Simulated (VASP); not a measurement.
# SiC (F-43m) in VASP: single point with r2SCAN

Aim: the single point of SiC with r2SCAN.

Everything below comes from runs of VASP 6.6.1. Logs are shortened: lines on timing, memory, paths and dates and some standing lists are left out, and cuts for length are marked.

**What was measured.**

“Insight into the structural, elastic and electronic properties of a new orthorhombic 6O-SiC polytype”, 2020, pmc:7200658 quotes, for a bulk crystal of SiC: band gap 2.4 eV (indirect).

The results are compared with them further down.

## 1. The cell of the first run

The structure is cubic, space group F-43m (No. 216). Conventional cell: a = 4.358 Å, b = 4.358 Å, c = 4.358 Å, α = 90.00°, β = 90.00°, γ = 90.00°. Within 2.5 Å of Si (site symmetry -43m) lie 4 C at 1.89 Å. Within 2.5 Å of C (site symmetry -43m) lie 4 Si at 1.89 Å.

## 2. Single point, r2SCAN

Input file POSCAR:

```
SiC
1.0
    0.0000000000      2.1790000000      2.1790000000
    2.1790000000      0.0000000000      2.1790000000
    2.1790000000      2.1790000000      0.0000000000
Si C
1 1
Direct
    0.0000000000      0.0000000000      0.0000000000
    0.2500000000      0.2500000000      0.2500000000
```

Input file INCAR.step1:

```
SYSTEM = SiC
PREC = Accurate ; ENCUT = 660
ISMEAR = 0 ; SIGMA = 0.01
LREAL = .FALSE. ; LASPH = .TRUE.
NELM = 120 ; NBANDS = 11
GGA = PE ; ALGO = Normal
EDIFF = 1E-5 ; LWAVE = .TRUE.
LCHARG = .FALSE. ; GGA_COMPAT = .FALSE.
```

Input file INCAR.step2:

```
SYSTEM = SiC
PREC = Accurate ; ENCUT = 660
EDIFF = 1E-6 ; ISMEAR = 0
SIGMA = 0.01 ; LREAL = .FALSE.
LASPH = .TRUE. ; NELM = 120
ALGO = Normal ; ISIF = 2
LWAVE = .FALSE. ; LCHARG = .FALSE.
METAGGA = R2SCAN ; LMIXTAU = .TRUE.
NBANDS = 11 ; ISTART = 1
GGA_COMPAT = .FALSE.
```

Input file KPOINTS:

```
regular mesh
0
G
  7 7 7
  0 0 0
```

Potentials or basis: VASP PAW PBE potentials, release 64 (Si, C).

The run is started by

```console
$ cat potpaw_PBE.64/Si/POTCAR potpaw_PBE.64/C/POTCAR > POTCAR
$ cp INCAR.step1 INCAR
$ mpirun -np 1 vasp_std > vasp.out
$ cp INCAR.step2 INCAR
$ mpirun -np 1 vasp_std > vasp.out
```

OUTCAR:

```text
SYSTEM = SiC
   PREC = Accurate
   ENCUT = 660
   EDIFF = 1E-6
   ISMEAR = 0
   LREAL = .FALSE.
   LASPH = .TRUE.
   NELM = 120
   ISIF = 2
   METAGGA = R2SCAN
   ISTART = 1

 ion  position               nearest neighbor table
   1  0.000  0.000  0.000-   2 1.89   2 1.89   2 1.89   2 1.89
   2  0.250  0.250  0.250-   1 1.89   1 1.89   1 1.89   1 1.89

  LATTYP: Found a face centered cubic cell.
 ALAT       =     4.3580000000

  Lattice vectors:

 A1 = (   0.0000000000,   2.1790000000,   2.1790000000)
 A2 = (   2.1790000000,   0.0000000000,   2.1790000000)
 A3 = (   2.1790000000,   2.1790000000,   0.0000000000)

Analysis of symmetry for initial positions (statically):
=====================================================================
 Subroutine PRICEL returns:
 Original cell was already a primitive cell.

 Routine SETGRP: Setting up the symmetry group for a
 face centered cubic supercell.

 Subroutine GETGRP returns: Found 24 space group operations
 (whereof 24 operations were pure point group operations)
 out of a pool of 48 trial point group operations.

The static configuration has the point symmetry T_d .

Analysis of symmetry for dynamics (positions and initial velocities):
=====================================================================
 Subroutine PRICEL returns:
 Original cell was already a primitive cell.

 Routine SETGRP: Setting up the symmetry group for a
 face centered cubic supercell.

 Subroutine GETGRP returns: Found 24 space group operations
 (whereof 24 operations were pure point group operations)
 out of a pool of 48 trial point group operations.

The dynamic configuration has the point symmetry T_d .

 Subroutine INISYM returns: Found 24 space group operations
 (whereof 24 operations are pure point group operations),
 and found     1 'primitive' translations

----------------------------------------------------------------------------------------

                                     Primitive cell

  volume of cell :      20.6920

  direct lattice vectors                    reciprocal lattice vectors
     0.000000000  2.179000000  2.179000000    -0.229463056  0.229463056  0.229463056
     2.179000000  0.000000000  2.179000000     0.229463056 -0.229463056  0.229463056
     2.179000000  2.179000000  0.000000000     0.229463056  0.229463056 -0.229463056

  length of vectors
     3.081571352  3.081571352  3.081571352     0.397441672  0.397441672  0.397441672

  position of ions in fractional coordinates (direct lattice)
     0.000000000  0.000000000  0.000000000
     0.250000000  0.250000000  0.250000000

  ion indices of the primitive-cell ions
   primitive index   ion index
                 1           1
                 2           2

----------------------------------------------------------------------------------------

 KPOINTS: regular mesh

Automatic generation of k-mesh.
 Grid dimensions read from file:
 generate k-points for:    7    7    7

 Generating k-lattice:

  Cartesian coordinates                     Fractional coordinates (reciprocal lattice)
    -0.032780437  0.032780437  0.032780437     0.142857143  0.000000000  0.000000000
     0.032780437 -0.032780437  0.032780437     0.000000000  0.142857143  0.000000000
     0.032780437  0.032780437 -0.032780437     0.000000000  0.000000000  0.142857143

  Length of vectors
     0.056777382  0.056777382  0.056777382

  Shift w.r.t. Gamma in fractional coordinates (k-lattice)
     0.000000000  0.000000000  0.000000000

 Subroutine IBZKPT returns following result:
 ===========================================

 Found     20 irreducible k-points:

 Following reciprocal coordinates:
            Coordinates               Weight
  0.000000  0.000000  0.000000      1.000000
  0.142857  0.000000  0.000000      8.000000
  0.285714  0.000000  0.000000      8.000000
  0.428571  0.000000  0.000000      8.000000
  0.142857  0.142857  0.000000      6.000000
  0.285714  0.142857  0.000000     24.000000
[... 12 lines left out ...]
 -0.428571  0.428571  0.142857     24.000000
 -0.285714  0.428571  0.142857     24.000000
   k-points           NKPTS =     20   k-points in BZ     NKDIM =     20   number of bands    NBANDS=     11
   number of dos      NEDOS =    301   number of ions     NIONS =      2
   total plane-waves  NPLWV =  21952
   dimension x,y,z NGX =    28 NGY =   28 NGZ =   28
   dimension x,y,z NGXF=    56 NGYF=   56 NGZF=   56
   ions per type =               1   1
   NGX,Y,Z   is equivalent  to a cutoff of  15.11, 15.11, 15.11 a.u.
   NGXF,Y,Z  is equivalent  to a cutoff of  30.21, 30.21, 30.21 a.u.
 SYSTEM =  SiC
   PREC   = accura    normal or accurate (medium, high low for compatibility)
   ISTART =      1    job   : 0-new  1-cont  2-samecut
   ICHARG =      0    charge: 1-file 2-atom 10-const
   ISPIN  =      1    spin polarized calculation?
   LNONCOLLINEAR =      F non collinear calculations
   LSORBIT =      F    spin-orbit coupling
   LASPH  =      T    aspherical Exc in radial PAW
   ENCUT  =  660.0 eV  48.51 Ry    6.96 a.u.   6.46  6.46  6.46*2*pi/ulx,y,z
   NELM   =    120;   NELMIN=  2; NELMDL=  0     # of ELM steps
   EDIFF  = 0.1E-05   stopping-criterion for ELM
   LREAL  =      F    real-space projection
   EDIFFG = 0.1E-04   stopping-criterion for IOM
   NSW    =      0    number of steps for IOM
   IBRION =     -1    ionic relax: 0-MD 1-quasi-New 2-CG
   NFREE  =      0    steps in history (QN), initial steepest desc. (CG)
   ISIF   =      2    stress and relaxation
   ISYM   =      2    0-nonsym 1-usesym 2-fastsym
   POTIM  = 0.5000    time-step for ionic-motion
   TEBEG  =    0.0;   TEEND  =   0.0 temperature during run
   PSTRESS=    0.0 pullay stress
   NELECT =       8.0000    total number of electrons
   NUPDOWN=      -1.0000    fix difference up-down
   EMIN   =  10.00;   EMAX   =-10.00  energy-range for DOS
   EFERMI =   0.00;   METHOD = LEGACY
   ISMEAR =     0;   SIGMA  =   0.01  broadening in eV -4-tet -1-fermi 0-gaus
   EFERMI_NEDOS =   21; number of points for ismear=-14 and -15
   IALGO  =     38    algorithm
   IMIX   =      4    mixing-type and parameters
     AMIX     =   0.40;   BMIX     =  1.00
     AMIX_MAG =   1.60;   BMIX_MAG =  1.00
  volume/ion in A,a.u.               =      10.35        69.82
  Fermi-wavevector in a.u.,A,eV,Ry     =   1.192626  2.253736 19.352338  1.422357
  Thomas-Fermi vector in A             =   2.328660
   LORBIT       =      0    0 simple, 1 ext, 2 COOP (PROOUT), +10 PAW based schemes
   METAGGA = R2SCAN    functional components
   LHFCALC =     F    Hartree Fock is set to
   AEXX    =    0.0000 exact exchange contribution
   IVDW    =     0    specifies the selected vdW correction
   LEPSILON=     F    determine dielectric tensor
   LRPA    =     F    only Hartree local field effects (RPA)
 non-spin polarized calculation
 Gauss-broadening in eV      SIGMA  =   0.01
  energy-cutoff  :      660.00
  volume of cell :       20.69
 maximum number of plane-waves:       821
 NGX is ok and might be reduce to    28

 number of electron       8.0000000 magnetization

 Free energy of the ion-electron system (eV)
  ---------------------------------------------------
  ext. energy  EPLUGINS =         0.00000000
  ---------------------------------------------------
  free energy    TOTEN  =       -19.32848172 eV

  energy without entropy =      -19.32848172  energy(sigma->0) =      -19.32848172

 E-fermi :   8.1199     XC(G=0): -11.9333

 val. band max:        7.9824619026   @ k =   0.0000   0.0000   0.0000
 cond. band min:       9.9593689872   @ k =   0.4286   0.4286   0.0000
 fundamental gap:      1.9769070846
 Fermi energy:         8.1198817214

 k-point     1 :       0.0000    0.0000    0.0000
  band No.  band energies     occupation
      1      -8.1964      2.00000
      2       7.9825      2.00000
      3       7.9825      2.00000
      4       7.9825      2.00000
      5      14.8170      0.00000
      6      15.8321      0.00000
      7      15.8321      0.00000
      8      15.8321      0.00000
      9      23.1913      0.00000
     10      23.1913      0.00000
     11      25.7448      0.00000

 k-point     2 :       0.1429    0.0000    0.0000
  band No.  band energies     occupation
      1      -7.7850      2.00000
      2       6.0546      2.00000
      3       7.7166      2.00000
      4       7.7166      2.00000
      5      14.9892      0.00000
      6      16.2871      0.00000
      7      16.2872      0.00000
      8      16.7066      0.00000
      9      21.8172      0.00000
     10      21.8172      0.00000
     11      24.9416      0.00000

 k-point     3 :       0.2857    0.0000    0.0000
  band No.  band energies     occupation
      1      -6.6001      2.00000
      2       2.6564      2.00000
      3       7.2312      2.00000
      4       7.2312      2.00000
      5      14.3977      0.00000
      6      16.3693      0.00000
      7      16.3693      0.00000
      8      18.4932      0.00000
      9      22.2730      0.00000
     10      22.2730      0.00000
     11      24.1396      0.00000

 k-point     4 :       0.4286    0.0000    0.0000
  band No.  band energies     occupation
      1      -4.9790      2.00000
      2      -0.2601      2.00000
      3       6.9175      2.00000
      4       6.9175      2.00000
      5      14.0226      0.00000
      6      15.8271      0.00000
      7      15.8271      0.00000
      8      18.9365      0.00000
      9      25.0890      0.00000
     10      25.2470      0.00000
     11      25.2470      0.00000

 k-point     5 :       0.1429    0.1429    0.0000
  band No.  band energies     occupation
      1      -7.6476      2.00000
      2       6.5238      2.00000
      3       7.0763      2.00000
      4       7.0763      2.00000
      5      14.4453      0.00000
      6      15.9515      0.00000
      7      17.2552      0.00000
      8      17.2552      0.00000
      9      19.7947      0.00000
     10      23.8270      0.00000
     11      27.4620      0.00000
[... 155 lines left out ...]
 k-point    17 :       0.4286    0.2857    0.1429
  band No.  band energies     occupation
      1      -5.5845      2.00000
      2       2.5845      2.00000
      3       4.4477      2.00000
      4       6.1917      2.00000
      5      13.6046      0.00000
      6      16.2177      0.00000
      7      17.1251      0.00000
      8      19.5297      0.00000
      9      21.6287      0.00000
     10      25.6752      0.00000
     11      28.9852      0.00000

 k-point    18 :      -0.4286    0.2857    0.1429
  band No.  band energies     occupation
      1      -4.0859      2.00000
      2       0.5626      2.00000
      3       3.6979      2.00000
      4       5.4110      2.00000
      5      13.6742      0.00000
      6      16.2164      0.00000
      7      18.4811      0.00000
      8      19.9061      0.00000
      9      22.3302      0.00000
     10      25.2789      0.00000
     11      29.2554      0.00000

 k-point    19 :      -0.4286    0.4286    0.1429
  band No.  band energies     occupation
      1      -3.5110      2.00000
      2       0.8084      2.00000
      3       3.5778      2.00000
      4       4.0795      2.00000
      5      12.0570      0.00000
      6      15.1446      0.00000
      7      19.4386      0.00000
      8      22.3427      0.00000
      9      22.7607      0.00000
     10      26.7443      0.00000
     11      30.7036      0.00000

 k-point    20 :      -0.2857    0.4286    0.1429
  band No.  band energies     occupation
      1      -3.0898      2.00000
      2       0.6949      2.00000
      3       2.3546      2.00000
      4       4.2707      2.00000
      5      13.1653      0.00000
      6      17.2382      0.00000
      7      18.9284      0.00000
      8      19.6952      0.00000
      9      22.6467      0.00000
     10      25.6750      0.00000
     11      30.7635      0.00000

------------------------ aborting loop because EDIFF is reached ----------------------------------------

  FORCE on cell =-STRESS in cart. coord.  units (eV):
  Direction    XX          YY          ZZ          XY          YZ          ZX
  --------------------------------------------------------------------------------------
  -------------------------------------------------------------------------------------
  Total       -0.0826258     -0.0826258     -0.0826258      0.0000000      0.0000000     -0.0000000
  in kB       -6.3977067     -6.3977067     -6.3977067      0.0000000      0.0000000     -0.0000000
  external PRESSURE =      -6.3977067 kB  Pullay stress =       0.0000000 kB

 VOLUME and BASIS-vectors are now :
 -----------------------------------------------------------------------------
  energy-cutoff  :      660.00
  volume of cell :       20.69
      direct lattice vectors                 reciprocal lattice vectors
     0.000000000  2.179000000  2.179000000    -0.229463056  0.229463056  0.229463056
     2.179000000  0.000000000  2.179000000     0.229463056 -0.229463056  0.229463056
     2.179000000  2.179000000  0.000000000     0.229463056  0.229463056 -0.229463056

 POSITION                                       TOTAL-FORCE (eV/Angst)
 -----------------------------------------------------------------------------------
      0.00000      0.00000      0.00000         0.000000     -0.000000      0.000000
      1.08950      1.08950      1.08950        -0.000000      0.000000     -0.000000
 -----------------------------------------------------------------------------------
    total drift:                               -0.000000     -0.000000     -0.000000

  FREE ENERGIE OF THE ION-ELECTRON SYSTEM (eV)
  ---------------------------------------------------
  free  energy   TOTEN  =       -19.3284817225 eV

  energy  without entropy=      -19.3284817225  energy(sigma->0) =      -19.32848172
```

It took 39 s on 1 thread of Intel Xeon (Emerald Rapids), shared host; peak memory 0.15 GiB.

What came out:

| Item | Value |
| --- | --- |
| Free energy | -19.3285 eV |
| Pressure | -0.6 GPa |
| Band gap on the k mesh | 1.98 eV (least direct gap 5.20 eV) |

Caveat: the PAW data sets were made with another functional, which shifts forces and pressure a little; an odd mesh through Γ misses points on the zone boundary, where band edges can lie.

## 3. Against experiment

Step 2. A measured gap of SiC is 2.4 eV (indirect; quoted in “Insight into the structural, elastic and electronic properties of a new orthorhombic 6O-SiC polytype”, 2020, pmc:7200658); the calculated 1.98 eV misses it by -0.42 eV. The value is that of r2SCAN on a finite k mesh, which can miss the band edges, without temperature or zero-point motion.
